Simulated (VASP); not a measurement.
Set up this calculation in VASP 6.6.1, as the native input.

| Item | Value |
| --- | --- |
| Task | single point |
| Functional | PBEsol |
| Potentials or basis | VASP PAW PBE potentials, release 64 (Ti_sv, O) |
| Cutoff | 600 eV |
| k mesh | 8 × 8 × 8 |
| Occupations | gaussian, width 0.02 eV |
| Spin | no spin polarisation |
| Dipole correction | no |
| Further INCAR settings | ALGO = Normal; EDIFF = 1e-06; NBANDS = 36 |

The structure of TiO lies in POSCAR:

```
TiO
1.0
    4.0866680000      0.0000000000      0.0000000000
    0.0000000000      4.0866680000      0.0000000000
    0.0000000000      0.0000000000      4.0866680000
Ti O
3 3
Direct
    0.5000000000      0.0000000000      0.5000000000
    0.0000000000      0.5000000000      0.5000000000
    0.5000000000      0.5000000000      0.0000000000
    0.0000000000      0.0000000000      0.5000000000
    0.5000000000      0.0000000000      0.0000000000
    0.0000000000      0.5000000000      0.0000000000
```

These files were run (other wordings do the same):

INCAR

```
ALGO = Normal
EDIFF = 1E-6
ENCUT = 600
GGA = PS
GGA_COMPAT = F
ISIF = 2
ISMEAR = 0
LASPH = T
LCHARG = F
LREAL = F
LWAVE = F
NBANDS = 36
NELM = 120
PREC = Accurate
SIGMA = 0.02
```

KPOINTS

```
k-points
0
Gamma
  8 8 8
```

Potentials or basis: VASP PAW PBE potentials, release 64 (Ti_sv, O).

Launch:

```bash
$ cat potpaw_PBE.64/Ti_sv/POTCAR potpaw_PBE.64/O/POTCAR > POTCAR
$ mpirun -np 1 vasp_std > vasp.out
```

Results of the run:

The pressure is -7.8 GPa. The band gap on the k mesh is zero (bands 27 and 28 overlap by 1.89 eV).

Caveat: the cell stands under tension; the PAW data sets were made with another functional, which shifts forces and pressure a little; semilocal functionals often make such compounds metallic where correlation or magnetic order opens a gap, which also shifts bond lengths.

Run time: 2.5 min on 1 thread of Intel Xeon 8259CL (shared host), peak memory 0.25 GiB.
